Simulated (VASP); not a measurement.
A run of VASP 6.6.1:

The input INCAR:

```
ALGO = Normal
EDIFF = 1E-6
ENCUT = 600
GGA = PS
GGA_COMPAT = False
ISIF = 2
ISMEAR = 0
IVDW = 12
LASPH = True
LCHARG = True
LELF = True
LREAL = False
LVHAR = True
LWAVE = False
NBANDS = 26
NELM = 120
PREC = Accurate
SIGMA = 0.1
```

The input KPOINTS:

```
k-points
0
Gamma
  7 7 7
```

The input POSCAR:

```
AlCu3
1.0
    3.6373770000      0.0000000000      0.0000000000
    0.0000000000      3.6373770000      0.0000000000
    0.0000000000      0.0000000000      3.6373770000
Al Cu
1 3
Direct
    0.0000000000      0.0000000000      0.0000000000
    0.5000000000      0.5000000000      0.0000000000
    0.5000000000      0.0000000000      0.5000000000
    0.0000000000      0.5000000000      0.5000000000
```

Potentials or basis: VASP PAW PBE potentials, release 64 (Al, Cu).

Launch:

```bash
$ cat potpaw_PBE.64/Al/POTCAR potpaw_PBE.64/Cu/POTCAR > POTCAR
$ mpirun -np 1 vasp_std > vasp.out
```

Hardware: 1 thread of Intel Xeon 8481C, on a shared host.

How long does it take, and how much memory?

Run time: 28 s on 1 thread of Intel Xeon 8481C, on a shared host, peak memory 0.19 GiB. Counts: scf iterations 13, k points 20.
